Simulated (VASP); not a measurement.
Write the native input for VASP 6.6.1 that does the following.

- Task: single point
- Functional: PBE
- Potentials or basis: VASP PAW PBE potentials, release 64 (Ni)
- Cutoff: 600 eV
- k mesh: 6 × 6 × 4
- Occupations: fermi-dirac, width 0.05 eV
- Spin: collinear spin, antiferromagnetic start
- Starting moments: [4.0, -4.0] μB
- Hubbard terms: Ni d U = 6.0 eV
- Dipole correction: no
- Further INCAR settings: ALGO = Normal; EDIFF = 1e-06; NBANDS = 21

The structure of Ni lies in POSCAR:

```
Ni
1.0
    2.4871602571      0.0000000000      0.0000000000
    0.0000000000      2.4871602571      0.0000000000
    0.0000000000      0.0000000000      3.5173757673
Ni
2
Direct
    0.0000000000      0.0000000000      0.0000000000
    0.5000000000      0.5000000000      0.5000000000
```

The input as run:

INCAR

```
SYSTEM = Ni
  ALGO = Normal
  EDIFF = 1E-6
  ENCUT = 600
  GGA = PE
  GGA_COMPAT = .False.
  ISIF = 2
  ISMEAR = -1
  ISPIN = 2
  LASPH = .True.
  LCHARG = .False.
  LDAU = .True.
  LDAUJ = 0
  LDAUL = 2
  LDAUPRINT = 1
  LDAUTYPE = 2
  LDAUU = 6
  LMAXMIX = 4
  LORBIT = 11
  LREAL = .False.
  LWAVE = .False.
  MAGMOM = 4 -4
  NBANDS = 21
  NELM = 200
  PREC = Accurate
  SIGMA = 0.05
```

KPOINTS

```
k-points
0
Gamma
  6 6 4
  0 0 0
```

Potentials or basis: VASP PAW PBE potentials, release 64 (Ni).

The run is started by

```sh
$ cat potpaw_PBE.64/Ni/POTCAR > POTCAR
$ mpirun -np 1 vasp_std > vasp.out
```

It gave:

```json
{"Pressure": "6.0 GPa", "Band gap on the k mesh": "zero (filled and empty bands overlap)", "Net moment": "0.00 μB per cell", "Site moments": "Ni +0.88, -0.88 μB", "Valence electrons inside the program's atomic spheres": "Ni 9.45"}
```

Caveat: the k points lie up to 0.45 Å⁻¹ apart, too coarse for converged energies and pressures of a metal; the antiferromagnetic order is the one typed at the start, and another may lie lower; the U is typed as a test and isn't derived for this compound.

Wall time 30 s on 1 thread of Intel Xeon 8481C, on a shared host, peak memory 0.15 GiB.
